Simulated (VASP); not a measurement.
Set up this calculation in VASP 6.6.1, as the native input.

```yaml
Task: single point
Functional: PBE
Potentials_or_basis: VASP PAW PBE potentials, release 64 (Mg, S)
Cutoff: 520 eV
k_mesh: 9 × 9 × 8
Occupations: gaussian, width 0.05 eV
Spin: no spin polarisation
Dipole_correction: no
Further_INCAR_settings: ALGO = Normal; EDIFF = 1e-07; NBANDS = 16; ISYM = 0
```

The structure of MgS lies in POSCAR:

```
MgS
1.0
    0.0000000000     -2.8485905209     -2.8485905209
   -2.8485905209      0.0000000000     -2.8485905209
    2.8485905209      2.8485905209     -5.6971810419
Mg S
2 2
Direct
    0.0017733441      0.0017733441     -0.0053203310
    0.4982266559      0.4982266559      0.5053203310
    0.3757699426      0.3757699426      0.8726904190
    0.8742300574      0.8742300574      0.3773095810
```

This cell differs from its parent crystal: atoms displaced along a vibrational mode.

The input as run:

INCAR

```
SYSTEM = MgS
PREC = Accurate ; ENCUT = 520
EDIFF = 1E-7 ; ISMEAR = 0
SIGMA = 0.05 ; LREAL = .FALSE.
LASPH = .TRUE. ; NELM = 80
ALGO = Normal ; ISIF = 2
LWAVE = .FALSE. ; LCHARG = .TRUE.
GGA = PE ; LELF = .TRUE.
LVHAR = .TRUE. ; NBANDS = 16
ISYM = 0
```

KPOINTS

```
regular mesh
0
G
  9 9 8
  0 0 0
```

Potentials or basis: VASP PAW PBE potentials, release 64 (Mg, S).

Run with:

```bash
$ cat potpaw_PBE.64/Mg/POTCAR potpaw_PBE.64/S/POTCAR > POTCAR
$ mpirun -np 1 vasp_std > vasp.out
```

It gave:

```json
{
  "Pressure": "-0.1 GPa",
  "Largest force": "0.368 eV/Å",
  "Band gap on the k mesh": "3.31 eV"
}
```

Caveat: the cell differs from its parent crystal (atoms displaced along a vibrational mode).

Wall time 9.4 min on 1 thread of Intel(R) Xeon(R) 6975P-C (Granite Rapids), on a shared host, peak memory 0.54 GiB.
